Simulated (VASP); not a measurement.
# SnGe2 (P4/mmm) in VASP: relaxation of cell and atoms with PBE

Aim: the relaxation of cell and atoms of SnGe2 with PBE.

Program: VASP 6.6.1. These are calculated values, not measurements. Logs are shortened: lines on timing, memory, paths and dates and some standing lists are left out, and cuts for length are marked.

**1. The cell of the first run**

It takes space group P4/mmm (No. 123, tetragonal). Conventional cell: a = 4.135 Å, b = 4.135 Å, c = 4.311 Å, α = 90.00°, β = 90.00°, γ = 90.00°. Within 3.9 Å of Sn (site symmetry 4/mmm) lie 8 Ge at 2.99 Å. Ge (site symmetry mmm) has 4 Ge at 2.92 Å and 4 Sn at 2.99 Å within 3.9 Å.

The cell was generated, and may not be a known phase.

**2. Relaxation of cell and atoms, PBE**

The input, INCAR:

```
PREC = Accurate ; ENCUT = 600
EDIFF = 1E-6 ; ISMEAR = 0
SIGMA = 0.1 ; LREAL = F
LASPH = T ; NELM = 60
ALGO = Normal ; ISIF = 3
LWAVE = F ; LCHARG = F
GGA = PE ; IBRION = 2
NSW = 100 ; EDIFFG = -0.01
```

The input, KPOINTS:

```
Automatic mesh
0
Gamma
  12 12 12
```

The input, POSCAR:

```
SnGe2
1.0
    4.1350578784      0.0000000000      0.0000000000
    0.0000000000      4.1350578784      0.0000000000
    0.0000000000      0.0000000000      4.3109047332
Sn Ge
1 2
Direct
    0.5000000000      0.5000000000      0.0000000000
    0.0000000000      0.5000000000      0.5000000000
    0.5000000000      0.0000000000      0.5000000000
```

Potentials or basis: VASP PAW PBE potentials, release 64 (Sn_d, Ge_d).

The run is started by

```
> cat potpaw_PBE.64/Sn_d/POTCAR potpaw_PBE.64/Ge_d/POTCAR > POTCAR
> mpirun -np 1 vasp_std > vasp.out
```

OUTCAR:

```text
PREC = Accurate
   ENCUT = 600
   EDIFF = 1E-6
   ISMEAR = 0
   LREAL = F
   LASPH = T
   NELM = 60
   ISIF = 3
   GGA = PE
   IBRION = 2
   NSW = 100
   EDIFFG = -0.01

 ion  position               nearest neighbor table
   1  0.500  0.500  0.000-   2 2.99   3 2.99   2 2.99   3 2.99   3 2.99   3 2.99   2 2.99   2 2.99

   2  0.000  0.500  0.500-   1 2.99   1 2.99   1 2.99   1 2.99
   3  0.500  0.000  0.500-   1 2.99   1 2.99   1 2.99   1 2.99

  LATTYP: Found a simple tetragonal cell.
 ALAT       =     4.1350578784
 C/A-ratio  =     1.0425258509

  Lattice vectors:

 A1 = (   4.1350578784,   0.0000000000,   0.0000000000)
 A2 = (   0.0000000000,   4.1350578784,   0.0000000000)
 A3 = (   0.0000000000,   0.0000000000,   4.3109047332)

Analysis of symmetry for initial positions (statically):
=====================================================================
 Subroutine PRICEL returns:
 Original cell was already a primitive cell.

 Routine SETGRP: Setting up the symmetry group for a
 simple tetragonal supercell.

 Subroutine GETGRP returns: Found 16 space group operations
 (whereof 16 operations were pure point group operations)
 out of a pool of 16 trial point group operations.

The static configuration has the point symmetry D_4h.

Analysis of symmetry for dynamics (positions and initial velocities):
=====================================================================
 Subroutine PRICEL returns:
 Original cell was already a primitive cell.

 Routine SETGRP: Setting up the symmetry group for a
 simple tetragonal supercell.

 Subroutine GETGRP returns: Found 16 space group operations
 (whereof 16 operations were pure point group operations)
 out of a pool of 16 trial point group operations.

The dynamic configuration has the point symmetry D_4h.

 Subroutine INISYM returns: Found 16 space group operations
 (whereof 16 operations are pure point group operations),
 and found     1 'primitive' translations

----------------------------------------------------------------------------------------

                                     Primitive cell

  volume of cell :      73.7109

  direct lattice vectors                    reciprocal lattice vectors
     4.135057878  0.000000000  0.000000000     0.241834584  0.000000000  0.000000000
     0.000000000  4.135057878  0.000000000     0.000000000  0.241834584  0.000000000
     0.000000000  0.000000000  4.310904733     0.000000000  0.000000000  0.231969868

  length of vectors
     4.135057878  4.135057878  4.310904733     0.241834584  0.241834584  0.231969868

  position of ions in fractional coordinates (direct lattice)
     0.500000000  0.500000000  0.000000000
     0.000000000  0.500000000  0.500000000
     0.500000000  0.000000000  0.500000000

  ion indices of the primitive-cell ions
   primitive index   ion index
                 1           1
                 2           2
                 3           3

----------------------------------------------------------------------------------------

 KPOINTS: Automatic mesh

Automatic generation of k-mesh.
 Grid dimensions read from file:
 generate k-points for:   12   12   12

 Generating k-lattice:

  Cartesian coordinates                     Fractional coordinates (reciprocal lattice)
     0.020152882  0.000000000  0.000000000     0.083333333  0.000000000  0.000000000
     0.000000000  0.020152882  0.000000000     0.000000000  0.083333333  0.000000000
     0.000000000  0.000000000  0.019330822     0.000000000  0.000000000  0.083333333

  Length of vectors
     0.020152882  0.020152882  0.019330822

  Shift w.r.t. Gamma in fractional coordinates (k-lattice)
     0.000000000  0.000000000  0.000000000

 Subroutine IBZKPT returns following result:
 ===========================================

 Found    196 irreducible k-points:

 Following reciprocal coordinates:
            Coordinates               Weight
  0.000000  0.000000  0.000000      1.000000
  0.083333  0.000000  0.000000      4.000000
  0.166667  0.000000  0.000000      4.000000
  0.250000  0.000000  0.000000      4.000000
  0.333333  0.000000  0.000000      4.000000
  0.416667  0.000000  0.000000      4.000000
[... 16 lines left out ...]
  0.333333  0.333333  0.000000      4.000000
  0.416667  0.333333  0.000000      8.000000
 [... further k-points ...]
   k-points           NKPTS =    196   k-points in BZ     NKDIM =    196   number of bands    NBANDS=     25
   number of dos      NEDOS =    301   number of ions     NIONS =      3
   total plane-waves  NPLWV =  46656
   dimension x,y,z NGX =    36 NGY =   36 NGZ =   36
   dimension x,y,z NGXF=    72 NGYF=   72 NGZF=   72
   ions per type =               1   2
   NGX,Y,Z   is equivalent  to a cutoff of  14.47, 14.47, 13.88 a.u.
   NGXF,Y,Z  is equivalent  to a cutoff of  28.95, 28.95, 27.77 a.u.
 SYSTEM =  unknown system
   PREC   = accura    normal or accurate (medium, high low for compatibility)
   ISTART =      0    job   : 0-new  1-cont  2-samecut
   ICHARG =      2    charge: 1-file 2-atom 10-const
   ISPIN  =      1    spin polarized calculation?
   LNONCOLLINEAR =      F non collinear calculations
   LSORBIT =      F    spin-orbit coupling
   LASPH  =      T    aspherical Exc in radial PAW
   ENCUT  =  600.0 eV  44.10 Ry    6.64 a.u.   8.26  8.26  8.61*2*pi/ulx,y,z
   NELM   =     60;   NELMIN=  2; NELMDL= -5     # of ELM steps
   EDIFF  = 0.1E-05   stopping-criterion for ELM
   LREAL  =      F    real-space projection
   EDIFFG = -.1E-01   stopping-criterion for IOM
   NSW    =    100    number of steps for IOM
   IBRION =      2    ionic relax: 0-MD 1-quasi-New 2-CG
   NFREE  =      1    steps in history (QN), initial steepest desc. (CG)
   ISIF   =      3    stress and relaxation
   ISYM   =      2    0-nonsym 1-usesym 2-fastsym
   POTIM  = 0.5000    time-step for ionic-motion
   TEBEG  =    0.0;   TEEND  =   0.0 temperature during run
   PSTRESS=    0.0 pullay stress
   NELECT =      42.0000    total number of electrons
   NUPDOWN=      -1.0000    fix difference up-down
   EMIN   =  10.00;   EMAX   =-10.00  energy-range for DOS
   EFERMI =   0.00;   METHOD = LEGACY
   ISMEAR =     0;   SIGMA  =   0.10  broadening in eV -4-tet -1-fermi 0-gaus
   EFERMI_NEDOS =   21; number of points for ismear=-14 and -15
   IALGO  =     38    algorithm
   IMIX   =      4    mixing-type and parameters
     AMIX     =   0.40;   BMIX     =  1.00
     AMIX_MAG =   1.60;   BMIX_MAG =  1.00
  volume/ion in A,a.u.               =      24.57       165.81
  Fermi-wavevector in a.u.,A,eV,Ry     =   1.357211  2.564757 25.062229  1.842022
  Thomas-Fermi vector in A             =   2.484149
   LORBIT       =      0    0 simple, 1 ext, 2 COOP (PROOUT), +10 PAW based schemes
   GGA     = PE    functional components
   LHFCALC =     F    Hartree Fock is set to
   AEXX    =    0.0000 exact exchange contribution
   IVDW    =     0    specifies the selected vdW correction
   LEPSILON=     F    determine dielectric tensor
   LRPA    =     F    only Hartree local field effects (RPA)
 conjugate gradient relaxation of ions
 non-spin polarized calculation
 Gauss-broadening in eV      SIGMA  =   0.10
  energy-cutoff  :      600.00
  volume of cell :       73.71
 maximum number of plane-waves:      2488
 NGX is ok and might be reduce to    36

--------------------------------------- Ionic step        1  -------------------------------------------

 number of electron      42.0000018 magnetization

 Free energy of the ion-electron system (eV)
  ---------------------------------------------------
  ext. energy  EPLUGINS =         0.00000000
  ---------------------------------------------------
  free energy    TOTEN  =       -12.05147396 eV

  energy without entropy =      -12.04393192  energy(sigma->0) =      -12.04770294

------------------------ aborting loop because EDIFF is reached ----------------------------------------

  FORCE on cell =-STRESS in cart. coord.  units (eV):
  Direction    XX          YY          ZZ          XY          YZ          ZX
  --------------------------------------------------------------------------------------
  -------------------------------------------------------------------------------------
  Total       -0.2411844     -0.2411844      1.0924740      0.0000000     -0.0000000      0.0000000
  in kB       -5.2423766     -5.2423766     23.7459799      0.0000000     -0.0000000      0.0000000
  external PRESSURE =       4.4204089 kB  Pullay stress =       0.0000000 kB
[... 59 lines left out ...]
  energy  without entropy=      -12.0613515273  energy(sigma->0) =      -12.06506503

--------------------------------------- Ionic step        3  -------------------------------------------

 number of electron      42.0000001 magnetization

 E-fermi :   5.5785     XC(G=0):  -9.9808

 val. band max:        5.5741459415   @ k =   0.4167   0.1667   0.4167
 cond. band min:       5.5791863563   @ k =   0.2500   0.2500   0.5000
 fundamental gap:      0.0050404148
 Fermi energy:         5.5785189293

 k-point     1 :       0.0000    0.0000    0.0000
  band No.  band energies     occupation
      1     -19.1079      2.00000
      2     -19.0597      2.00000
      3     -19.0525      2.00000
      4     -19.0380      2.00000
      5     -19.0380      2.00000
      6     -18.9951      2.00000
[... 693 lines left out ...]
  FREE ENERGIE OF THE ION-ELECTRON SYSTEM (eV)
  ---------------------------------------------------
  free  energy   TOTEN  =       -12.0884457739 eV

  energy  without entropy=      -12.0791749932  energy(sigma->0) =      -12.08381038

[... ionic steps 4 to 17 ...]

--------------------------------------- Ionic step       18  -------------------------------------------

 number of electron      41.9999992 magnetization

------------------------ aborting loop because EDIFF is reached ----------------------------------------

  FORCE on cell =-STRESS in cart. coord.  units (eV):
  Direction    XX          YY          ZZ          XY          YZ          ZX
  --------------------------------------------------------------------------------------
  -------------------------------------------------------------------------------------
  Total       -0.0133757     -0.0133757      0.0749048      0.0000000      0.0000000      0.0000000
  in kB       -0.2948271     -0.2948271      1.6510479      0.0000000      0.0000000      0.0000000
  external PRESSURE =       0.3537979 kB  Pullay stress =       0.0000000 kB
[... 59 lines left out ...]
  energy  without entropy=      -12.1364654414  energy(sigma->0) =      -12.14008159

--------------------------------------- Ionic step       20  -------------------------------------------

 number of electron      41.9999993 magnetization

 Free energy of the ion-electron system (eV)
  ---------------------------------------------------
  ext. energy  EPLUGINS =         0.00000000
  ---------------------------------------------------
  free energy    TOTEN  =       -12.14372335 eV

  energy without entropy =      -12.13650615  energy(sigma->0) =      -12.14011475

 E-fermi :   6.0054     XC(G=0): -10.1922

 val. band max:        6.0012487295   @ k =   0.2500   0.1667   0.1667
 cond. band min:       6.0246709357   @ k =   0.5000   0.3333   0.0000
 fundamental gap:      0.0234222063
 Fermi energy:         6.0054422299

 k-point     1 :       0.0000    0.0000    0.0000
  band No.  band energies     occupation
      1     -18.7476      2.00000
      2     -18.6657      2.00000
      3     -18.6631      2.00000
      4     -18.6272      2.00000
      5     -18.6272      2.00000
      6     -18.5594      2.00000
[... 693 lines left out ...]
  FREE ENERGIE OF THE ION-ELECTRON SYSTEM (eV)
  ---------------------------------------------------
  free  energy   TOTEN  =       -12.1437233489 eV

  energy  without entropy=      -12.1365061544  energy(sigma->0) =      -12.14011475

 reached required accuracy - stopping structural energy minimisation
```

Run time: 48 min. Hardware: 1 thread of Intel Xeon Platinum 8488C (Sapphire Rapids), shared host; peak memory 0.55 GiB.

What came out:

```
Free energy                           : -12.1437 eV
Relaxed volume                        : 24.25 Å³/atom
Relaxed cell                          : a = 3.846 Å, b = 3.846 Å, c = 4.917 Å, α = 90.00°, β = 90.00°, γ = 90.00°
Space group after relaxing (to 0.1 Å) : P4/mmm (No. 123)
Energy gained by relaxing             : 30.7 meV/atom
Ionic steps                           : 20
Pressure after relaxing               : 0.0 GPa
Band gap on the k mesh                : zero (bands 21 and 22 overlap by 4.77 eV)
```

The path:
```csv
step,energy change (eV),largest force (eV/Å),pressure (GPa),volume (Å³)
1,0.0000,0.0000,0.44,73.71
2,-0.0173,0.0000,-0.24,74.43
3,-0.0370,0.0000,-1.44,75.85
4,-0.0508,0.0000,-1.06,75.12
5,-0.0743,0.0000,0.01,73.33
6,-0.0680,0.0000,2.60,69.61
7,-0.0810,0.0000,0.81,71.88
8,-0.0809,0.0000,1.02,71.57
9,-0.0885,0.0000,0.73,71.82
10,-0.0476,0.0000,0.70,72.29
11,-0.0908,0.0000,0.53,71.93
12,-0.0908,0.0000,0.56,71.95
13,-0.0908,0.0000,0.60,71.94
14,-0.0921,0.0000,-0.02,72.79
15,-0.0921,0.0000,0.16,72.64
16,-0.0921,0.0000,0.00,72.70
17,-0.0921,0.0000,0.10,72.67
18,-0.0921,0.0000,0.04,72.69
19,-0.0922,0.0000,0.01,72.72
20,-0.0922,0.0000,0.00,72.74
```

Final structure:
```yaml
crystal:
  lattice:
    - [3.84637, 0.00000, 0.00000]
    - [0.00000, 3.84637, 0.00000]
    - [0.00000, 0.00000, 4.91678]
  atoms:
    - { symbol: Sn, position: [0.50000, 0.50000, 0.00000] }
    - { symbol: Ge, position: [0.00000, 0.50000, 0.50000] }
    - { symbol: Ge, position: [0.50000, 0.00000, 0.50000] }
```

Levels at points of the mesh, in eV from the Fermi level:
```csv
k point,band 19,band 20,band 21,band 22,band 23,band 24
"(0.00, 0.00, 0.00)",-3.45,-2.12,-2.12,3.09,3.42,4.10
"(0.50, 0.00, 0.00)",-2.51,-0.62,-0.57,0.02,1.21,1.88
"(0.50, 0.50, 0.00)",-4.44,-1.65,0.16,0.28,0.28,0.49
"(0.00, 0.00, 0.50)",-1.59,-1.59,1.80,1.82,2.09,2.09
"(0.50, 0.00, 0.50)",-3.87,0.93,1.19,1.33,2.60,2.94
"(0.50, 0.50, 0.50)",-5.68,-4.29,-2.97,-2.97,2.36,5.74
```

Caveat: spin-orbit coupling is left out, which moves the levels of the heavy elements.

The gap in the log of VASP goes by the Fermi energy; the results here count the filled bands.